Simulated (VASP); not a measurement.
Write the native input for VASP 6.6.1 that does the following.

| Property | Result |
| --- | --- |
| Task | single point |
| Functional | PBE |
| Potentials or basis | VASP PAW PBE potentials, release 64 (Rb_sv) |
| Cutoff | 520 eV |
| k mesh | 12 × 12 × 12 |
| Occupations | gaussian, width 0.15 eV |
| Spin | no spin polarisation |
| Dipole correction | no |
| Further INCAR settings | ALGO = Fast; EDIFF = 1e-06; NBANDS = 10 |

The structure of Rb lies in POSCAR:

```
Rb
1.0
   -2.7360457258      2.9345153640      2.8352805449
    2.7360457258     -2.9345153640      2.8352805449
    2.7360457258      2.9345153640     -2.8352805449
Rb
1
Direct
    0.0000000000      0.0000000000      0.0000000000
```

This cell differs from its parent crystal: engineering shear strain xy +0.0000, strain +e along x and -e along y -0.0350.

One way to write it, as run:

INCAR

```
PREC = Accurate
ENCUT = 520
EDIFF = 1E-6
ISMEAR = 0
SIGMA = 0.15
LREAL = False
LASPH = True
NELM = 80
ALGO = Fast
ISIF = 2
LWAVE = False
LCHARG = False
GGA = PE
NBANDS = 10
```

KPOINTS

```
regular mesh
0
Gamma
  12 12 12
```

Potentials or basis: VASP PAW PBE potentials, release 64 (Rb_sv).

Launch:

```sh
$ cat potpaw_PBE.64/Rb_sv/POTCAR > POTCAR
$ mpirun -np 1 vasp_std > vasp.out
```

Results of the run:

```
Pressure               : 0.0 GPa
Band gap on the k mesh : zero (an odd number of electrons rules out a gap without spin polarisation)
```

Caveat: the cell differs from its parent crystal (engineering shear strain xy +0.0000, strain +e along x and -e along y -0.0350).

Wall time 5.3 min on 1 thread of Intel(R) Xeon(R) Platinum 8488C (Sapphire Rapids), on a shared host, peak memory 0.41 GiB.
